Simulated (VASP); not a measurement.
# Ba2HRhO6 (Fm-3m) in VASP: single point with LDA

Aim: the single point of Ba2HRhO6 with LDA.

Everything below comes from runs of VASP 6.6.1. Logs are shortened: lines on timing, memory, paths and dates and some standing lists are left out, and cuts for length are marked.

**1. The cell of the first run**

It takes space group Fm-3m (No. 225, cubic). Conventional cell: a = 8.099 Å, b = 8.099 Å, c = 8.099 Å, α = 90.00°, β = 90.00°, γ = 90.00°. Ba (site symmetry -43m) has 12 O at 2.87 Å and 4 Rh at 3.51 Å and 4 H at 3.51 Å within 3.8 Å. Within 2.8 Å of Rh (site symmetry m-3m) lie 6 O at 2.13 Å. O (site symmetry 4mm) has 1 H at 1.92 Å and 1 Rh at 2.13 Å within 2.6 Å. Within 2.6 Å of H (site symmetry m-3m) lie 6 O at 1.92 Å.

**2. Single point, LDA**

Contents of POSCAR:

```
Ba2HRhO6
1.0
    0.0000000000      4.0493650000      4.0493650000
    4.0493650000      0.0000000000      4.0493650000
    4.0493650000      4.0493650000      0.0000000000
Ba Rh O H
2 1 6 1
Direct
    0.2500000000      0.2500000000      0.2500000000
    0.7500000000      0.7500000000      0.7500000000
    0.0000000000      0.0000000000      0.0000000000
    0.7375000000      0.2625000000      0.2625000000
    0.2625000000      0.7375000000      0.2625000000
    0.2625000000      0.7375000000      0.7375000000
    0.7375000000      0.2625000000      0.7375000000
    0.2625000000      0.2625000000      0.7375000000
    0.7375000000      0.7375000000      0.2625000000
    0.5000000000      0.5000000000      0.5000000000
```

Contents of INCAR.step1:

```
SYSTEM = Ba2HRhO6
ALGO     = Normal         ! electronic algorithm
EDIFF    = 1E-6           ! SCF threshold, eV
ENCUT    = 520            ! plane-wave cutoff, eV
GGA      = CA             ! functional
GGA_COMPAT= .False.      
ISIF     = 2              ! what is computed and relaxed
ISMEAR   = -1             ! smearing method
LASPH    = .True.         ! aspherical terms in the spheres
LCHARG   = .True.         ! write CHGCAR
LMAXMIX  = 4              ! l up to which the mixer works
LORBIT   = 11             ! projections on sites
LREAL    = .False.        ! projectors in reciprocal space
LWAVE    = .False.        ! write WAVECAR
NBANDS   = 48             ! bands
NEDOS    = 2001           ! points of the DOS
NELM     = 120            ! most SCF steps
PREC     = Accurate       ! precision mode
SIGMA    = 0.1            ! smearing width, eV
```

Contents of KPOINTS.step1:

```
k-points
0
Gamma
  7 7 7
  0 0 0
```

Contents of INCAR.step2:

```
SYSTEM = Ba2HRhO6
ALGO     = Normal         ! electronic algorithm
EDIFF    = 1E-6           ! SCF threshold, eV
ENCUT    = 520            ! plane-wave cutoff, eV
GGA      = CA             ! functional
GGA_COMPAT= .False.      
ICHARG   = 11             ! starting density
ISIF     = 2              ! what is computed and relaxed
ISMEAR   = -5             ! smearing method
LASPH    = .True.         ! aspherical terms in the spheres
LCHARG   = .False.        ! write CHGCAR
LMAXMIX  = 4              ! l up to which the mixer works
LORBIT   = 11             ! projections on sites
LREAL    = .False.        ! projectors in reciprocal space
LWAVE    = .False.        ! write WAVECAR
NBANDS   = 48             ! bands
NEDOS    = 1001           ! points of the DOS
NELM     = 120            ! most SCF steps
PREC     = Accurate       ! precision mode
SIGMA    = 0.1            ! smearing width, eV
```

Contents of KPOINTS.step2:

```
k-points
0
Gamma
  11 11 11
  0 0 0
```

Potentials or basis: VASP PAW LDA potentials, release 64 (Ba_sv, Rh_sv_GW, O, H).

The run is started by

```
> cat potpaw_LDA.64/Ba_sv/POTCAR potpaw_LDA.64/Rh_sv_GW/POTCAR potpaw_LDA.64/O/POTCAR potpaw_LDA.64/H/POTCAR > POTCAR
> cp INCAR.step1 INCAR
> cp KPOINTS.step1 KPOINTS
> mpirun -np 1 vasp_std > vasp.out
> cp INCAR.step2 INCAR
> cp KPOINTS.step2 KPOINTS
> mpirun -np 1 vasp_std > vasp.out
```

OUTCAR:

```text
SYSTEM = Ba2HRhO6
   EDIFF = 1E-6
   ENCUT = 520
   GGA = CA
   ICHARG = 11
   ISIF = 2
   ISMEAR = -5
   LASPH = .True.
   LORBIT = 11
   LREAL = .False.
   NELM = 120
   PREC = Accurate

 ion  position               nearest neighbor table
   1  0.250  0.250  0.250-   4 2.87   5 2.87   8 2.87   6 2.87   7 2.87   8 2.87   5 2.87   6 2.87
                             9 2.87   4 2.87   7 2.87   9 2.87   3 3.51   3 3.51   3 3.51   3 3.51
   2  0.750  0.750  0.750-   5 2.87   6 2.87   8 2.87   4 2.87   7 2.87   8 2.87   4 2.87   5 2.87
                             9 2.87   6 2.87   7 2.87   9 2.87   3 3.51   3 3.51   3 3.51   3 3.51
   3  0.000  0.000  0.000-   4 2.13   5 2.13   6 2.13   7 2.13   8 2.13   9 2.13   2 3.51   2 3.51
                             1 3.51   2 3.51   2 3.51   1 3.51   1 3.51   1 3.51
   4  0.737  0.263  0.263-   3 2.13   1 2.87   1 2.87   2 2.87   2 2.87
   5  0.263  0.737  0.263-   3 2.13   1 2.87   1 2.87   2 2.87   2 2.87
   6  0.263  0.737  0.737-   3 2.13   1 2.87   2 2.87   1 2.87   2 2.87
   7  0.737  0.263  0.737-   3 2.13   1 2.87   2 2.87   1 2.87   2 2.87
   8  0.263  0.263  0.737-   3 2.13   1 2.87   1 2.87   2 2.87   2 2.87
   9  0.737  0.737  0.263-   3 2.13   1 2.87   2 2.87   1 2.87   2 2.87
  10  0.500  0.500  0.500-

  LATTYP: Found a face centered cubic cell.
 ALAT       =     8.0987300000

  Lattice vectors:

 A1 = (   0.0000000000,   4.0493650000,   4.0493650000)
 A2 = (   4.0493650000,   0.0000000000,   4.0493650000)
 A3 = (   4.0493650000,   4.0493650000,   0.0000000000)

Analysis of symmetry for initial positions (statically):
=====================================================================
 Subroutine PRICEL returns:
 Original cell was already a primitive cell.

 Routine SETGRP: Setting up the symmetry group for a
 face centered cubic supercell.

 Subroutine GETGRP returns: Found 48 space group operations
 (whereof 48 operations were pure point group operations)
 out of a pool of 48 trial point group operations.

The static configuration has the point symmetry O_h .

Analysis of symmetry for dynamics (positions and initial velocities):
=====================================================================
 Subroutine PRICEL returns:
 Original cell was already a primitive cell.

 Routine SETGRP: Setting up the symmetry group for a
 face centered cubic supercell.

 Subroutine GETGRP returns: Found 48 space group operations
 (whereof 48 operations were pure point group operations)
 out of a pool of 48 trial point group operations.

The dynamic configuration has the point symmetry O_h .

 Subroutine INISYM returns: Found 48 space group operations
 (whereof 48 operations are pure point group operations),
 and found     1 'primitive' translations

----------------------------------------------------------------------------------------

                                     Primitive cell

  volume of cell :     132.7978

  direct lattice vectors                    reciprocal lattice vectors
     0.000000000  4.049365000  4.049365000    -0.123476150  0.123476150  0.123476150
     4.049365000  0.000000000  4.049365000     0.123476150 -0.123476150  0.123476150
     4.049365000  4.049365000  0.000000000     0.123476150  0.123476150 -0.123476150

  length of vectors
     5.726666902  5.726666902  5.726666902     0.213866965  0.213866965  0.213866965

  position of ions in fractional coordinates (direct lattice)
     0.250000000  0.250000000  0.250000000
     0.750000000  0.750000000  0.750000000
     0.000000000  0.000000000  0.000000000
     0.737500000  0.262500000  0.262500000
     0.262500000  0.737500000  0.262500000
     0.262500000  0.737500000  0.737500000
     0.737500000  0.262500000  0.737500000
     0.262500000  0.262500000  0.737500000
     0.737500000  0.737500000  0.262500000
     0.500000000  0.500000000  0.500000000

  ion indices of the primitive-cell ions
   primitive index   ion index
                 1           1
                 2           2
                 3           3
                 4           4
                 5           5
                 6           6
                 7           7
                 8           8
                 9           9
                10          10

[... 30 lines left out ...]
  0.000000  0.000000  0.000000      1.000000
  0.090909  0.000000  0.000000      8.000000
  0.181818  0.000000  0.000000      8.000000
  0.272727  0.000000  0.000000      8.000000
  0.363636  0.000000  0.000000      8.000000
  0.454545  0.000000  0.000000      8.000000
[... 16 lines left out ...]
 -0.272727  0.181818  0.000000     24.000000
 -0.181818  0.181818  0.000000     12.000000
 [... further k-points ...]
   k-points           NKPTS =     56   k-points in BZ     NKDIM =     56   number of bands    NBANDS=     48
   number of dos      NEDOS =   1001   number of ions     NIONS =     10
   total plane-waves  NPLWV = 110592
   dimension x,y,z NGX =    48 NGY =   48 NGZ =   48
   dimension x,y,z NGXF=    96 NGYF=   96 NGZF=   96
   ions per type =               2   1   6   1
   NGX,Y,Z   is equivalent  to a cutoff of  13.93, 13.93, 13.93 a.u.
   NGXF,Y,Z  is equivalent  to a cutoff of  27.87, 27.87, 27.87 a.u.
 SYSTEM =  Ba2HRhO6
   PREC   = accura    normal or accurate (medium, high low for compatibility)
   ISTART =      0    job   : 0-new  1-cont  2-samecut
   ICHARG =     11    charge: 1-file 2-atom 10-const
   ISPIN  =      1    spin polarized calculation?
   LNONCOLLINEAR =      F non collinear calculations
   LSORBIT =      F    spin-orbit coupling
   LASPH  =      T    aspherical Exc in radial PAW
   ENCUT  =  520.0 eV  38.22 Ry    6.18 a.u.  10.65 10.65 10.65*2*pi/ulx,y,z
   NELM   =    120;   NELMIN=  2; NELMDL=  0     # of ELM steps
   EDIFF  = 0.1E-05   stopping-criterion for ELM
   LREAL  =      F    real-space projection
   EDIFFG = 0.1E-04   stopping-criterion for IOM
   NSW    =      0    number of steps for IOM
   IBRION =     -1    ionic relax: 0-MD 1-quasi-New 2-CG
   NFREE  =      0    steps in history (QN), initial steepest desc. (CG)
   ISIF   =      2    stress and relaxation
   ISYM   =      2    0-nonsym 1-usesym 2-fastsym
   POTIM  = 0.5000    time-step for ionic-motion
   TEBEG  =    0.0;   TEEND  =   0.0 temperature during run
   PSTRESS=    0.0 pullay stress
   NELECT =      74.0000    total number of electrons
   NUPDOWN=      -1.0000    fix difference up-down
   EMIN   =  10.00;   EMAX   =-10.00  energy-range for DOS
   EFERMI =   0.00;   METHOD = LEGACY
   ISMEAR =    -5;   SIGMA  =   0.10  broadening in eV -4-tet -1-fermi 0-gaus
   EFERMI_NEDOS =   21; number of points for ismear=-14 and -15
   IALGO  =     38    algorithm
   IMIX   =      4    mixing-type and parameters
     AMIX     =   0.40;   BMIX     =  1.00
     AMIX_MAG =   1.60;   BMIX_MAG =  1.00
  volume/ion in A,a.u.               =      13.28        89.62
  Fermi-wavevector in a.u.,A,eV,Ry     =   1.347168  2.545779 24.692698  1.814862
  Thomas-Fermi vector in A             =   2.474941
   LORBIT       =     11    0 simple, 1 ext, 2 COOP (PROOUT), +10 PAW based schemes
   GGA     = CA    functional components
   LHFCALC =     F    Hartree Fock is set to
   AEXX    =    0.0000 exact exchange contribution
   IVDW    =     0    specifies the selected vdW correction
   LEPSILON=     F    determine dielectric tensor
   LRPA    =     F    only Hartree local field effects (RPA)
 non-spin polarized calculation
 Fermi weights with tetrahedron method with Bloechl corrections
  energy-cutoff  :      520.00
  volume of cell :      132.80
 maximum number of plane-waves:      3596
 NGX is ok and might be reduce to    48

 number of electron      73.9999992 magnetization

 Free energy of the ion-electron system (eV)
  ---------------------------------------------------
  ext. energy  EPLUGINS =         0.00000000
  ---------------------------------------------------
  free energy    TOTEN  =       -60.19323967 eV

  energy without entropy =      -60.19323967  energy(sigma->0) =      -60.19323967

 E-fermi :   1.7705     XC(G=0): -11.2368

 val. band max:        1.7915200396   @ k =  -0.2727   0.2727   0.0909
 cond. band min:       1.7717544224   @ k =  -0.1818   0.0909   0.0000
 fundamental gap:     -0.0197656172
 Fermi energy:         1.7704585409

 k-point     1 :       0.0000    0.0000    0.0000
  band No.  band energies     occupation
      1     -77.4329      2.00000
      2     -45.4525      2.00000
      3     -45.4525      2.00000
      4     -45.4525      2.00000
      5     -22.8255      2.00000
      6     -22.5995      2.00000
[... 1213 lines left out ...]
     47       9.3719      0.00000
     48       9.9136      0.00000

 [... further k-points ...]

------------------------ aborting loop because EDIFF is reached ----------------------------------------

  FORCE on cell =-STRESS in cart. coord.  units (eV):
  Direction    XX          YY          ZZ          XY          YZ          ZX
  --------------------------------------------------------------------------------------
  -------------------------------------------------------------------------------------
  Total      -17.5484189    -17.5484189    -17.5484189      0.0000000     -0.0000000      0.0000000
  in kB     -211.7180114   -211.7180114   -211.7180114      0.0000000     -0.0000000      0.0000000
  external PRESSURE =    -211.7180114 kB  Pullay stress =       0.0000000 kB

 VOLUME and BASIS-vectors are now :
 -----------------------------------------------------------------------------
  energy-cutoff  :      520.00
  volume of cell :      132.80
      direct lattice vectors                 reciprocal lattice vectors
     0.000000000  4.049365000  4.049365000    -0.123476150  0.123476150  0.123476150
     4.049365000  0.000000000  4.049365000     0.123476150 -0.123476150  0.123476150
     4.049365000  4.049365000  0.000000000     0.123476150  0.123476150 -0.123476150

 POSITION                                       TOTAL-FORCE (eV/Angst)
 -----------------------------------------------------------------------------------
      2.02468      2.02468      2.02468         0.000000      0.000000     -0.000000
      6.07405      6.07405      6.07405         0.000000      0.000000     -0.000000
      0.00000      0.00000      0.00000         0.000000     -0.000000      0.000000
      2.12592      4.04936      4.04936        -2.378456     -0.000000      0.000000
      4.04936      2.12592      4.04936         0.000000     -2.378456      0.000000
      5.97281      4.04936      4.04936         2.378456     -0.000000      0.000000
      4.04936      5.97281      4.04936         0.000000      2.378456      0.000000
      4.04936      4.04936      2.12592         0.000000     -0.000000     -2.378456
      4.04936      4.04936      5.97281         0.000000     -0.000000      2.378456
      4.04936      4.04936      4.04936         0.000000     -0.000000     -0.000000
 -----------------------------------------------------------------------------------
    total drift:                                0.000000      0.000000     -0.000000

  FREE ENERGIE OF THE ION-ELECTRON SYSTEM (eV)
  ---------------------------------------------------
  free  energy   TOTEN  =       -60.1932396692 eV

  energy  without entropy=      -60.1932396692  energy(sigma->0) =      -60.19323967

 total charge

# of ion       s       p       d       f       tot
--------------------------------------------------
    1        2.001   5.612   0.289   0.000   7.902
    2        2.001   5.612   0.289   0.000   7.902
    3        2.169   6.242   6.076   0.048  14.536
    4        1.577   3.236   0.000   0.000   4.813
    5        1.577   3.236   0.000   0.000   4.813
    6        1.577   3.236   0.000   0.000   4.813
    7        1.577   3.236   0.000   0.000   4.813
    8        1.577   3.236   0.000   0.000   4.813
    9        1.577   3.236   0.000   0.000   4.813
   10        0.210   0.012   0.000   0.000   0.222
--------------------------------------------------
tot         15.844  36.897   6.654   0.048  59.443
```

Run time: 13 min. Hardware: 1 thread of AMD EPYC 7R13 (Zen 3), shared host; peak memory 0.46 GiB.

Results:

| Item | Value |
| --- | --- |
| Valence electrons inside the program's atomic spheres | Ba 7.90; Rh 14.54; O 4.81; H 0.22 |

Caveat: spin-orbit coupling is left out, which moves the levels of the heavy elements.
